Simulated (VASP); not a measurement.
# AgCl: relaxation of cell and atoms with HSE06

AgCl:

```
Ag Cl
1.0
     3.39559    0.00000    0.00000
     0.00000    3.39559    0.00000
     0.00000    0.00000    3.39559
Ag Cl
1 1
Direct
  0.00000 0.00000 0.00000
  0.50000 0.50000 0.50000
```

```
Program                            : VASP 6.6.1
Task                               : relaxation of cell and atoms
Functional                         : HSE06
Potentials or basis                : VASP PAW PBE potentials, release 64 (Ag, Cl)
Cutoff                             : 600 eV
k mesh                             : 4 × 4 × 4
Occupations                        : fermi-dirac, width 0.02 eV
Spin                               : no spin polarisation
Dipole correction                  : no
Grid for exact exchange (PRECFOCK) : Normal
Further INCAR settings             : ALGO = Normal; EDIFF = 1e-06; IBRION = 2; EDIFFG = -0.005; NSW = 80; ISIF = 3
Share of exact exchange            : 0.25
Screening parameter                : 0.2079 1/Å
```

```
Relaxed volume                        : 20.10 Å³/atom
Relaxed cell                          : a = 3.426 Å, b = 3.426 Å, c = 3.426 Å, α = 90.00°, β = 90.00°, γ = 90.00°
Space group after relaxing (to 0.1 Å) : Pm-3m (No. 221)
Energy gained by relaxing             : 2.2 meV/atom
Ionic steps                           : 3
Pressure after relaxing               : 0.0 GPa
Band gap on the k mesh                : 1.99 eV (least direct gap 3.47 eV)
```

The path:
```tsv
step	energy change (eV)	largest force (eV/Å)	pressure (GPa)	volume (Å³)
1	0.0000	0.0000	1.32	39.15
2	-0.0043	0.0000	0.16	40.07
3	-0.0043	0.0000	0.01	40.20
```

Final structure:
```xyz
2
Lattice="3.4256 0.0000 0.0000 0.0000 3.4256 0.0000 0.0000 0.0000 3.4256" Properties=species:S:1:pos:R:3 pbc="T T T"
Ag    0.0000    0.0000    0.0000
Cl    1.7128    1.7128    1.7128
```

Levels at points of the mesh, in eV from the valence-band top:
```csv
k point,band 5,band 6,band 7,band 8,band 9,band 10,band 11,band 12,band 13
"(0.00, 0.00, 0.00)",-2.34,-2.34,-1.48,-1.48,-1.48,1.99,10.85,10.85,15.66
"(0.50, 0.00, 0.00)",-3.13,-2.29,-1.83,0.00,0.00,6.32,7.31,10.84,11.65
"(0.50, 0.50, 0.00)",-2.63,-2.63,-2.63,-1.97,-0.80,4.24,10.67,10.67,12.12
"(0.50, 0.50, 0.50)",-1.95,-1.95,-0.32,-0.32,-0.32,6.13,6.13,6.13,8.79
```

Wall time 18 min on 1 thread of Intel(R) Xeon(R) Platinum 8259CL CPU @ 2.50GHz (Skylake/Cascade Lake) (shared host), peak memory 0.28 GiB.

Caveat: the k points lie up to 0.46 Å⁻¹ apart in the final cell; the structure was generated, so it needn't be the stable form of AgCl; the PAW data sets were made with another functional, which shifts forces and pressure a little. A k mesh can miss the band edges.
